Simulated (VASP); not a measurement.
Runs of VASP 6.6.1 on PbO (CsCl type). The structure is that of space group Pm-3m (No. 221), or close to it. The cells are those of the table. 

```csv
task,cell,k mesh,gap on the mesh (eV),pressure (GPa)
single point,"a = 3.104 Å, 2 atoms",13 × 13 × 13,0.64,(b)
single point,"a = 2.984 Å, 2 atoms",13 × 13 × 13,(a),35.1
relaxation of cell and atoms,"relaxed from a = 3.271 Å, 2 atoms",13 × 13 × 13,0.54,0.0
single point,"a = 3.215 Å, 2 atoms",20 × 20 × 20,0.02,-0.2
```

Alike in all rows: level PBE; potentials or basis VASP PAW PBE potentials, release 64 (Pb_d, O); no spin polarisation; cutoff (eV) 600; smearing fermi-dirac 0.05 eV.

Problem. Fill in the values left out.

Solution. (a) 0.47; (b) 12.4.

Caveats: spin-orbit coupling is left out, which moves the levels of the heavy elements; an odd mesh through Γ misses points on the zone boundary, where band edges can lie (at least some runs); the cell stands under pressure (at least some runs).

A k mesh can miss the band edges, and the runs leave out spin-orbit coupling on Pb.

Wall times with 2 atoms in the input: PBE single point (3 runs), 15 s to 5.8 min each; PBE cell relaxation, 3.6 min. They ran on one MPI rank of Intel Xeon (Emerald Rapids) or Intel Xeon 8481C. Launch command: `mpirun -np 1 vasp_std > vasp.out`. This isn't a like-for-like benchmark. The hosts were shared, so the times are rough.
